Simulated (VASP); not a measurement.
A run of VASP 6.6.1 is set up as follows.

The input INCAR:

```
  ALGO = Normal
  EDIFF = 1E-6
  ENCUT = 600
  GGA = PE
  GGA_COMPAT = F
  ISIF = 2
  ISMEAR = 0
  LASPH = T
  LCHARG = T
  LELF = T
  LREAL = F
  LVHAR = T
  LWAVE = F
  NBANDS = 35
  NELM = 120
  PREC = Accurate
  SIGMA = 0.02
```

The input KPOINTS:

```
k-points
0
Gamma
  6 6 8
```

POSCAR

```
SnO2
1.0
    4.7432584069      0.0000000000      0.0000000000
    0.0000000000      4.7432584069      0.0000000000
    0.0000000000      0.0000000000      3.1977932270
Sn O
2 4
Direct
    0.0000000000      0.0000000000      0.0000000000
    0.5000000000      0.5000000000      0.5000000000
    0.3057477474      0.3057477474      0.0000000000
    0.6942522526      0.6942522526      0.0000000000
    0.1942522526      0.8057477474      0.5000000000
    0.8057477474      0.1942522526      0.5000000000
```

Potentials or basis: VASP PAW PBE potentials, release 64 (Sn_d, O).

Run with:

```bash
$ cat potpaw_PBE.64/Sn_d/POTCAR potpaw_PBE.64/O/POTCAR > POTCAR
$ mpirun -np 1 vasp_std > vasp.out
```

(1) Predict the pressure.

(2) Estimate the largest force.

(3) Predict the band gap on the k mesh.

Results:

(1) 9.9 GPa.

(2) 0.040 eV/Å.

(3) 1.17 eV.

Caveat: the cell stands under pressure; spin-orbit coupling is left out, which moves the levels of the heavy elements.

Time and hardware: the PBE single point behind this (6 atoms in its input) took 2.3 min of wall time on one MPI rank of Intel Xeon (Emerald Rapids). The host was shared with other jobs.
